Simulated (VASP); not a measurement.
Write the native input for VASP 6.6.1 that does the following.

| Item | Value |
| --- | --- |
| Task | single point |
| Functional | PBEsol |
| Potentials or basis | VASP PAW PBE potentials, release 64 (Fe, O) |
| Cutoff | 600 eV |
| k mesh | 14 × 14 × 14 |
| Occupations | fermi-dirac, width 0.1 eV |
| Spin | collinear spin, ferromagnetic start |
| Starting moments | [3.5, 0.0] μB |
| Dipole correction | no |
| Further INCAR settings | ALGO = Normal; EDIFF = 1e-06; NBANDS = 18 |

The structure of FeO lies in POSCAR:

```
FeO
1.0
    1.5188200000      0.8768900000      2.4439926000
   -1.5188200000      0.8768900000      2.4439926000
    0.0000000000     -1.7537800000      2.4439926000
Fe O
1 1
Direct
    0.0000000000      0.0000000000      0.0000000000
    0.5000000000      0.5000000000      0.5000000000
```

The input as run:

INCAR

```
SYSTEM = FeO
  PREC = Accurate
  ENCUT = 600
  EDIFF = 1E-6
  ISMEAR = -1
  SIGMA = 0.1
  LREAL = .FALSE.
  LASPH = .TRUE.
  NELM = 200
  ALGO = Normal
  ISIF = 2
  LWAVE = .FALSE.
  LCHARG = .TRUE.
  ISPIN = 2
  MAGMOM = 3.5 0
  LORBIT = 11
  LMAXMIX = 4
  GGA = PS
  LELF = .TRUE.
  LVHAR = .TRUE.
  NBANDS = 18
  GGA_COMPAT = .FALSE.
```

KPOINTS

```
regular mesh
0
G
  14 14 14
  0 0 0
```

Potentials or basis: VASP PAW PBE potentials, release 64 (Fe, O).

Launch:

```sh
$ cat potpaw_PBE.64/Fe/POTCAR potpaw_PBE.64/O/POTCAR > POTCAR
$ mpirun -np 1 vasp_std > vasp.out
```

Results of the run:

```
Pressure                                              : -3.8 GPa
Band gap on the k mesh                                : zero (filled and empty bands overlap)
Net moment                                            : 3.99 μB per cell
Site moments                                          : Fe +3.60; O +0.31 μB
Valence electrons inside the program's atomic spheres : Fe 6.79; O 4.98
```

Caveat: the cell stands under tension; the PAW data sets were made with another functional, which shifts forces and pressure a little; a cell with one magnetic atom can't hold antiferromagnetic order, which such compounds often take; semilocal functionals often make such compounds metallic where correlation or magnetic order opens a gap, which also shifts bond lengths.

Run time: 2.2 min on 1 thread of Oxide Virtual Turin-like Processor, on a shared host, peak memory 0.25 GiB.
